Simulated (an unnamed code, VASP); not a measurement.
**Two plane-wave programs on LiNbO3**

File INCAR:

```
  PREC = Accurate
  ENCUT = 750
  EDIFF = 1E-6
  ISMEAR = 0
  SIGMA = 0.01
  LREAL = F
  LASPH = T
  NELM = 120
  ALGO = Normal
  ISIF = 2
  LWAVE = F
  LCHARG = F
  GGA = PS
  NBANDS = 45
  GGA_COMPAT = F
```

Contents of KPOINTS:

```
Automatic mesh
0
Gamma
  6 6 6
```

The input POSCAR:

```
LiNbO3
1.0
    2.5758000000      1.4871388217      4.6230000005
   -2.5758000000      1.4871388217      4.6230000005
    0.0000000000     -2.9742776484      4.6229999989
Li Nb O
2 2 6
Direct
    0.7106942512      0.7106942512      0.7106942512
    0.2106942512      0.2106942512      0.2106942512
    0.9735914171      0.9735914171      0.9735914171
    0.4735914171      0.4735914171      0.4735914171
    0.2770071313      0.6382305905      0.9286616099
    0.6382305905      0.9286616099      0.2770071313
    0.9286616099      0.2770071313      0.6382305905
    0.4286616099      0.1382305905      0.7770071313
    0.7770071313      0.4286616099      0.1382305905
    0.1382305905      0.7770071313      0.4286616099
```

Input for the unnamed code:

```yaml
crystal:
  lattice:
    - [2.5758, 1.4871388217, 4.6230000005]
    - [-2.5758, 1.4871388217, 4.6230000005]
    - [0.0, -2.9742776484, 4.6229999989]
  atoms:
    - { symbol: Li, position: [0.7106942512, 0.7106942512, 0.7106942512] }
    - { symbol: Li, position: [0.2106942512, 0.2106942512, 0.2106942512] }
    - { symbol: Nb, position: [0.9735914171, 0.9735914171, 0.9735914171] }
    - { symbol: Nb, position: [0.4735914171, 0.4735914171, 0.4735914171] }
    - { symbol: O, position: [0.2770071313, 0.6382305905, 0.9286616099] }
    - { symbol: O, position: [0.6382305905, 0.9286616099, 0.2770071313] }
    - { symbol: O, position: [0.9286616099, 0.2770071313, 0.6382305905] }
    - { symbol: O, position: [0.4286616099, 0.1382305905, 0.7770071313] }
    - { symbol: O, position: [0.7770071313, 0.4286616099, 0.1382305905] }
    - { symbol: O, position: [0.1382305905, 0.7770071313, 0.4286616099] }
basis:
  ecutwfc: 420
  xc_grid: 2
kpoints:
  mp_grid: { grid: [6, 6, 6] }
hamiltonian:
  xc: pbesol
  pseudopotentials: { kind: paw, paw: { folder: soft_1 } }
scf:
  occupations: { method: fixed }
output:
  forces: true
  stress: true
  eigenvalues: true
  polarization: {}
```

Change from the starting cell: polar distortion scaled by 0.40.

Alike in both runs: task single point; functional PBEsol; k mesh 6 × 6 × 6; no spin polarisation.

```csv
,VASP,unnamed code
version,VASP 6.6.1,unnamed code
potentials or method,"VASP PAW PBE potentials, release 64 (Li_sv, Nb_sv, O)","scalar-relativistic, plane waves, PAW"
plane-wave cutoff (eV),750,420
occupations,"gaussian, width 0.01 eV",fixed
valence electrons in the cell,68,68
```

The unnamed code gave:

- gap on the k mesh at the Fermi level (eV): 4.13
- least direct gap on the mesh (eV): 4.13
- pressure (GPa): 31.5
- traceless stress, the component that is largest in VASP (GPa): -29.66
- rms of the force components (eV/Å): 3.841

Q: Estimate VASP's values.

A: gap on the k mesh at the Fermi level (eV): 4.10; least direct gap on the mesh (eV): 4.10; pressure (GPa): 32.2; traceless stress, the component that is largest in VASP (GPa): -30.59; rms of the force components (eV/Å): 3.940.

VASP's potentials were made for PBE, not for PBEsol, and the unnamed code warns of the same on its side. Atom by atom the forces differ by 0.100 eV/Å (rms over components). Both programs put the cell under a high pressure, so it lies far from rest at this level.

Time and hardware:

|  | unnamed code | VASP |
| --- | --- | --- |
| wall time | 6.2 s | not given |
| run on | 8 threads | 1 core |
| processor | Intel Xeon Platinum 8259CL (Skylake/Cascade Lake) | virtual AMD Turin |
| launch command | `dft run input.yaml --threads 8 --pin off --max-ram 22528MiB --backend cpu --events-out ev --progress --plain --runs-dir out` | `mpirun -np 1 vasp_std > vasp.out` |

Each run was timed once on a shared host, so it is rough. A run may also have computed things that aren't shown. The unnamed code was a development build.
